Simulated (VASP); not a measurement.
# Pt (Fm-3m) in VASP: relaxation of cell and atoms with LDA

Aim: the relaxation of cell and atoms of Pt with LDA.

Program: VASP 6.6.1. These are calculated values, not measurements. Logs are shortened: lines on timing, memory, paths and dates and some standing lists are left out, and cuts for length are marked.

## (1) The cell of the first run

It takes space group Fm-3m (No. 225, cubic). Conventional cell: a = 3.922 Å, b = 3.922 Å, c = 3.922 Å, α = 90.00°, β = 90.00°, γ = 90.00°. Pt (site symmetry m-3m) has 12 Pt at 2.77 Å within 3.7 Å.

## (2) Relaxation of cell and atoms, LDA

INCAR

```
PREC     = Accurate       # precision mode
ENCUT    = 500            # plane-wave cutoff, eV
EDIFF    = 1E-7           # SCF threshold, eV
ISMEAR   = 0              # smearing method
SIGMA    = 0.1            # smearing width, eV
LREAL    = False          # projectors in reciprocal space
LASPH    = True           # aspherical terms in the spheres
NELM     = 120            # most SCF steps
ALGO     = Normal         # electronic algorithm
ISIF     = 3              # what is computed and relaxed
LWAVE    = False          # write WAVECAR
LCHARG   = False          # write CHGCAR
IBRION   = 2              # ionic algorithm
NSW      = 50             # ionic steps
EDIFFG   = -0.03          # ionic threshold
GGA_COMPAT= False        
NELMIN   = 4
```

KPOINTS

```
regular mesh
0
Gamma
  11 11 11
```

POSCAR

```
Pt
1.0
    0.0000000000      1.9609000000      1.9609000000
    1.9609000000      0.0000000000      1.9609000000
    1.9609000000      1.9609000000      0.0000000000
Pt
1
Direct
    0.0000000000      0.0000000000      0.0000000000
```

Potentials or basis: VASP PAW LDA potentials, release 64 (Pt).

The run is started by

```sh
$ cat potpaw_LDA.64/Pt/POTCAR > POTCAR
$ mpirun -np 1 vasp_std > vasp.out
```

OUTCAR:

```text
PREC = Accurate
   ENCUT = 500
   EDIFF = 1E-7
   ISMEAR = 0
   LREAL = False
   LASPH = True
   NELM = 120
   ISIF = 3
   IBRION = 2
   NSW = 50
   EDIFFG = -0.03
   NELMIN = 4

 ion  position               nearest neighbor table
   1  0.000  0.000  0.000-

  LATTYP: Found a face centered cubic cell.
 ALAT       =     3.9218000000

  Lattice vectors:

 A1 = (   0.0000000000,   1.9609000000,   1.9609000000)
 A2 = (   1.9609000000,   0.0000000000,   1.9609000000)
 A3 = (   1.9609000000,   1.9609000000,   0.0000000000)

Analysis of symmetry for initial positions (statically):
=====================================================================
 Subroutine PRICEL returns:
 Original cell was already a primitive cell.

 Routine SETGRP: Setting up the symmetry group for a
 face centered cubic supercell.

 Subroutine GETGRP returns: Found 48 space group operations
 (whereof 48 operations were pure point group operations)
 out of a pool of 48 trial point group operations.

The static configuration has the point symmetry O_h .

Analysis of symmetry for dynamics (positions and initial velocities):
=====================================================================
 Subroutine PRICEL returns:
 Original cell was already a primitive cell.

 Routine SETGRP: Setting up the symmetry group for a
 face centered cubic supercell.

 Subroutine GETGRP returns: Found 48 space group operations
 (whereof 48 operations were pure point group operations)
 out of a pool of 48 trial point group operations.

The dynamic configuration has the point symmetry O_h .

 Subroutine INISYM returns: Found 48 space group operations
 (whereof 48 operations are pure point group operations),
 and found     1 'primitive' translations

----------------------------------------------------------------------------------------

                                     Primitive cell

  volume of cell :      15.0798

  direct lattice vectors                    reciprocal lattice vectors
     0.000000000  1.960900000  1.960900000    -0.254984956  0.254984956  0.254984956
     1.960900000  0.000000000  1.960900000     0.254984956 -0.254984956  0.254984956
     1.960900000  1.960900000  0.000000000     0.254984956  0.254984956 -0.254984956

  length of vectors
     2.773131374  2.773131374  2.773131374     0.441646899  0.441646899  0.441646899

  position of ions in fractional coordinates (direct lattice)
     0.000000000  0.000000000  0.000000000

  ion indices of the primitive-cell ions
   primitive index   ion index
                 1           1

----------------------------------------------------------------------------------------

 KPOINTS: regular mesh

Automatic generation of k-mesh.
 Grid dimensions read from file:
 generate k-points for:   11   11   11

 Generating k-lattice:

  Cartesian coordinates                     Fractional coordinates (reciprocal lattice)
    -0.023180451  0.023180451  0.023180451     0.090909091  0.000000000  0.000000000
     0.023180451 -0.023180451  0.023180451     0.000000000  0.090909091  0.000000000
     0.023180451  0.023180451 -0.023180451     0.000000000  0.000000000  0.090909091

  Length of vectors
     0.040149718  0.040149718  0.040149718

  Shift w.r.t. Gamma in fractional coordinates (k-lattice)
     0.000000000  0.000000000  0.000000000

 Subroutine IBZKPT returns following result:
 ===========================================

 Found     56 irreducible k-points:

 Following reciprocal coordinates:
            Coordinates               Weight
  0.000000  0.000000  0.000000      1.000000
  0.090909  0.000000  0.000000      8.000000
  0.181818  0.000000  0.000000      8.000000
  0.272727  0.000000  0.000000      8.000000
  0.363636  0.000000  0.000000      8.000000
  0.454545  0.000000  0.000000      8.000000
[... 16 lines left out ...]
 -0.272727  0.181818  0.000000     24.000000
 -0.181818  0.181818  0.000000     12.000000
 [... further k-points ...]
   k-points           NKPTS =     56   k-points in BZ     NKDIM =     56   number of bands    NBANDS=      9
   number of dos      NEDOS =    301   number of ions     NIONS =      1
   total plane-waves  NPLWV =   8000
   dimension x,y,z NGX =    20 NGY =   20 NGZ =   20
   dimension x,y,z NGXF=    40 NGYF=   40 NGZF=   40
   ions per type =               1
   NGX,Y,Z   is equivalent  to a cutoff of  11.99, 11.99, 11.99 a.u.
   NGXF,Y,Z  is equivalent  to a cutoff of  23.98, 23.98, 23.98 a.u.
 SYSTEM =  unknown system
   PREC   = accura    normal or accurate (medium, high low for compatibility)
   ISTART =      0    job   : 0-new  1-cont  2-samecut
   ICHARG =      2    charge: 1-file 2-atom 10-const
   ISPIN  =      1    spin polarized calculation?
   LNONCOLLINEAR =      F non collinear calculations
   LSORBIT =      F    spin-orbit coupling
   LASPH  =      T    aspherical Exc in radial PAW
   ENCUT  =  500.0 eV  36.75 Ry    6.06 a.u.   5.06  5.06  5.06*2*pi/ulx,y,z
   NELM   =    120;   NELMIN=  4; NELMDL= -5     # of ELM steps
   EDIFF  = 0.1E-06   stopping-criterion for ELM
   LREAL  =      F    real-space projection
   EDIFFG = -.3E-01   stopping-criterion for IOM
   NSW    =     50    number of steps for IOM
   IBRION =      2    ionic relax: 0-MD 1-quasi-New 2-CG
   NFREE  =      1    steps in history (QN), initial steepest desc. (CG)
   ISIF   =      3    stress and relaxation
   ISYM   =      2    0-nonsym 1-usesym 2-fastsym
   POTIM  = 0.5000    time-step for ionic-motion
   TEBEG  =    0.0;   TEEND  =   0.0 temperature during run
   PSTRESS=    0.0 pullay stress
   NELECT =      10.0000    total number of electrons
   NUPDOWN=      -1.0000    fix difference up-down
   EMIN   =  10.00;   EMAX   =-10.00  energy-range for DOS
   EFERMI =   0.00;   METHOD = LEGACY
   ISMEAR =     0;   SIGMA  =   0.10  broadening in eV -4-tet -1-fermi 0-gaus
   EFERMI_NEDOS =   21; number of points for ismear=-14 and -15
   IALGO  =     38    algorithm
   IMIX   =      4    mixing-type and parameters
     AMIX     =   0.40;   BMIX     =  1.00
     AMIX_MAG =   1.60;   BMIX_MAG =  1.00
  volume/ion in A,a.u.               =      15.08       101.76
  Fermi-wavevector in a.u.,A,eV,Ry     =   1.427609  2.697791 27.729605  2.038068
  Thomas-Fermi vector in A             =   2.547760
   LORBIT       =      0    0 simple, 1 ext, 2 COOP (PROOUT), +10 PAW based schemes
   GGA     = CA    functional components
   LHFCALC =     F    Hartree Fock is set to
   AEXX    =    0.0000 exact exchange contribution
   IVDW    =     0    specifies the selected vdW correction
   LEPSILON=     F    determine dielectric tensor
   LRPA    =     F    only Hartree local field effects (RPA)
 conjugate gradient relaxation of ions
 non-spin polarized calculation
 Gauss-broadening in eV      SIGMA  =   0.10
  energy-cutoff  :      500.00
  volume of cell :       15.08
 maximum number of plane-waves:       390
   NGX = 11   NGY = 11   NGZ = 11

--------------------------------------- Ionic step        1  -------------------------------------------

 number of electron      10.0000001 magnetization

 Free energy of the ion-electron system (eV)
  ---------------------------------------------------
  ext. energy  EPLUGINS =         0.00000000
  ---------------------------------------------------
  free energy    TOTEN  =        -7.51259440 eV

  energy without entropy =       -7.50120794  energy(sigma->0) =       -7.50690117

------------------------ aborting loop because EDIFF is reached ----------------------------------------

  FORCE on cell =-STRESS in cart. coord.  units (eV):
  Direction    XX          YY          ZZ          XY          YZ          ZX
  --------------------------------------------------------------------------------------
  -------------------------------------------------------------------------------------
  Total       -0.5500745     -0.5500745     -0.5500745      0.0000000     -0.0000000      0.0000000
  in kB      -58.4434344    -58.4434344    -58.4434344      0.0000000     -0.0000000      0.0000000
  external PRESSURE =     -58.4434344 kB  Pullay stress =       0.0000000 kB

 VOLUME and BASIS-vectors are now :
 -----------------------------------------------------------------------------
  energy-cutoff  :      500.00
  volume of cell :       15.08
      direct lattice vectors                 reciprocal lattice vectors
     0.000000000  1.960900000  1.960900000    -0.254984956  0.254984956  0.254984956
     1.960900000  0.000000000  1.960900000     0.254984956 -0.254984956  0.254984956
     1.960900000  1.960900000  0.000000000     0.254984956  0.254984956 -0.254984956
[... 36 lines left out ...]
 POSITION                                       TOTAL-FORCE (eV/Angst)
 -----------------------------------------------------------------------------------
      1.90886     -0.00000      1.90886         0.000000      0.000000     -0.000000
 -----------------------------------------------------------------------------------
    total drift:                               -0.000000      0.000000     -0.000000

  FREE ENERGIE OF THE ION-ELECTRON SYSTEM (eV)
  ---------------------------------------------------
  free  energy   TOTEN  =        -7.4621729185 eV

  energy  without entropy=       -7.4524017664  energy(sigma->0) =       -7.45728734

--------------------------------------- Ionic step        3  -------------------------------------------

 number of electron      10.0000000 magnetization

 Free energy of the ion-electron system (eV)
  ---------------------------------------------------
  ext. energy  EPLUGINS =         0.00000000
  ---------------------------------------------------
  free energy    TOTEN  =        -7.51816875 eV

  energy without entropy =       -7.50718265  energy(sigma->0) =       -7.51267570

 E-fermi :  11.4729     XC(G=0): -13.8029

 val. band max:       11.4713344517   @ k =  -0.4545   0.1818   0.0000
 cond. band min:      11.4816682261   @ k =   0.4545   0.0000   0.0000
 fundamental gap:      0.0103337745
 Fermi energy:        11.4728831723

 k-point     1 :       0.0000    0.0000    0.0000
  band No.  band energies     occupation
      1       1.0585      2.00000
      2       7.5743      2.00000
      3       7.5743      2.00000
      4       7.5743      2.00000
      5       9.8396      2.00000
      6       9.8396      2.00000
      7      26.0894      0.00000
      8      31.1248      0.00000
      9      31.1248      0.00000

 k-point     2 :       0.0909    0.0000    0.0000
  band No.  band energies     occupation
      1       1.3945      2.00000
      2       7.4281      2.00000
      3       7.7051      2.00000
      4       7.7051      2.00000
      5       9.7692      2.00000
      6       9.7692      2.00000
      7      26.6125      0.00000
      8      29.6218      0.00000
      9      31.6517      0.00000
[... 253 lines left out ...]
 k-point    24 :      -0.1818    0.1818    0.0000
  band No.  band energies     occupation
      1       4.0445      2.00000
      2       6.6336      2.00000
      3       7.7869      2.00000
      4       8.7917      2.00000
      5       8.8785      2.00000
      6      11.4355      1.40318
      7      25.1116      0.00000
      8      27.7809      0.00000
      9      30.5998      0.00000

 [... further k-points ...]
[... 5 lines left out ...]
  --------------------------------------------------------------------------------------
  -------------------------------------------------------------------------------------
  Total       -0.0146040     -0.0146040     -0.0146040      0.0000000      0.0000000     -0.0000000
  in kB       -1.5822321     -1.5822321     -1.5822321      0.0000000      0.0000000     -0.0000000
  external PRESSURE =      -1.5822321 kB  Pullay stress =       0.0000000 kB

 VOLUME and BASIS-vectors are now :
 -----------------------------------------------------------------------------
  energy-cutoff  :      500.00
  volume of cell :       14.79
      direct lattice vectors                 reciprocal lattice vectors
     0.000000000  1.948171855  1.948171855    -0.256650869  0.256650869  0.256650869
     1.948171855 -0.000000000  1.948171855     0.256650869 -0.256650869  0.256650869
     1.948171855  1.948171855  0.000000000     0.256650869  0.256650869 -0.256650869

 POSITION                                       TOTAL-FORCE (eV/Angst)
 -----------------------------------------------------------------------------------
      0.00000      0.00000      0.00000         0.000000      0.000000      0.000000
 -----------------------------------------------------------------------------------
    total drift:                                0.000000      0.000000      0.000000

  FREE ENERGIE OF THE ION-ELECTRON SYSTEM (eV)
  ---------------------------------------------------
  free  energy   TOTEN  =        -7.5181687475 eV

  energy  without entropy=       -7.5071826547  energy(sigma->0) =       -7.51267570

 reached required accuracy - stopping structural energy minimisation
```

Wall time 17 s (1 thread of Intel Xeon 8481C, shared host); peak memory 0.13 GiB.

What came out:

```
Free energy                           : -7.5182 eV
Relaxed volume                        : 14.79 Å³/atom
Relaxed cell                          : a = 2.755 Å, b = 2.755 Å, c = 2.755 Å, α = 60.00°, β = 60.00°, γ = 60.00°
Space group after relaxing (to 0.1 Å) : Fm-3m (No. 225)
Energy gained by relaxing             : 5.6 meV/atom
Ionic steps                           : 3
Pressure after relaxing               : -0.2 GPa
Band gap on the k mesh                : zero (bands 5 and 6 overlap by 2.18 eV)
```

The path:
| step | energy change (eV) | largest force (eV/Å) | pressure (GPa) | volume (Å³) |
| --- | --- | --- | --- | --- |
| 1 | 0.0000 | 0.0000 | -5.84 | 15.08 |
| 2 | 0.0504 | 0.0000 | 22.00 | 13.91 |
| 3 | -0.0056 | 0.0000 | -0.16 | 14.79 |

Final structure:
```yaml
crystal:
  lattice:
    - [0.00000, 1.94817, 1.94817]
    - [1.94817, 0.00000, 1.94817]
    - [1.94817, 1.94817, 0.00000]
  atoms:
    - { symbol: Pt, position: [0.00000, 0.00000, 0.00000] }
```

Levels at points of the mesh, in eV from the Fermi level:
| k point | band 3 | band 4 | band 5 | band 6 | band 7 | band 8 |
| --- | --- | --- | --- | --- | --- | --- |
| (0.00, 0.00, 0.00) | -3.90 | -3.90 | -1.63 | -1.63 | 14.62 | 19.65 |

Caveat: spin-orbit coupling is left out, which moves the levels of the heavy elements. LDA usually gives volumes a few per cent too small.
